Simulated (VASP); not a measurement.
A run of VASP 6.6.1 is set up as follows.

Contents of POSCAR:

```
SnSe2
1.0
    3.8405603077      0.0000000000      0.0000000000
   -1.9202801539      3.3260227912      0.0000000000
    0.0000000000      0.0000000000      6.7856171339
Sn Se
1 2
Direct
    0.0000000000      0.0000000000      0.0000000000
    0.6666666667      0.3333333333      0.7633438561
    0.3333333333      0.6666666667      0.2366561439
```

File INCAR.step1:

```
  ALGO = Normal
  EDIFF = 1E-4
  ENCUT = 520
  GGA = PE
  ISMEAR = 0
  KPAR = 4
  LASPH = True
  LCHARG = False
  LREAL = False
  LWAVE = True
  NELM = 80
  PREC = Accurate
  SIGMA = 0.02
```

Contents of INCAR.step2:

```
  ALGO = Normal
  EDIFF = 1E-7
  EDIFFG = -0.008
  ENCUT = 520
  IBRION = 2
  ISIF = 2
  ISMEAR = 0
  ISTART = 1
  KPAR = 4
  LASPH = True
  LCHARG = False
  LMIXTAU = True
  LREAL = False
  LWAVE = False
  METAGGA = R2SCAN
  NELM = 80
  NSW = 60
  PREC = Accurate
  SIGMA = 0.02
```

The input KPOINTS:

```
k-points
0
Gamma
  12 12 4
```

Potentials or basis: VASP PAW PBE potentials, release 64 (Sn_d, Se).

The run is started by

```bash
$ cat potpaw_PBE.64/Sn_d/POTCAR potpaw_PBE.64/Se/POTCAR > POTCAR
$ cp INCAR.step1 INCAR
$ mpirun -np 4 vasp_std > vasp.out
$ cp INCAR.step2 INCAR
$ mpirun -np 4 vasp_std > vasp.out
```

Estimate the band gap on the k mesh.

1.03 eV (least direct gap 1.44 eV).

Estimate the energy gained by relaxing.

2.8 meV/atom.

Step by step:
```
step  energy change (eV)  largest force (eV/Å)  pressure (GPa)
   1              0.0000                0.2850           -1.18
   2             -0.0060                0.1510           -0.73
   3             -0.0083                0.0092           -0.26
   4             -0.0083                0.0002           -0.22
```

Caveat: the cell differs from its parent crystal (strain along c alone, the other axes held: +4.0 %); the PAW data sets were made with another functional, which shifts forces and pressure a little; spin-orbit coupling is left out, which moves the levels of the heavy elements. A k mesh can miss the band edges.

Cost: the r2SCAN relaxation behind this (3 atoms in its input) took 7.2 min of wall time on 4 MPI ranks of virtual AMD Turin. The host was shared with other jobs.
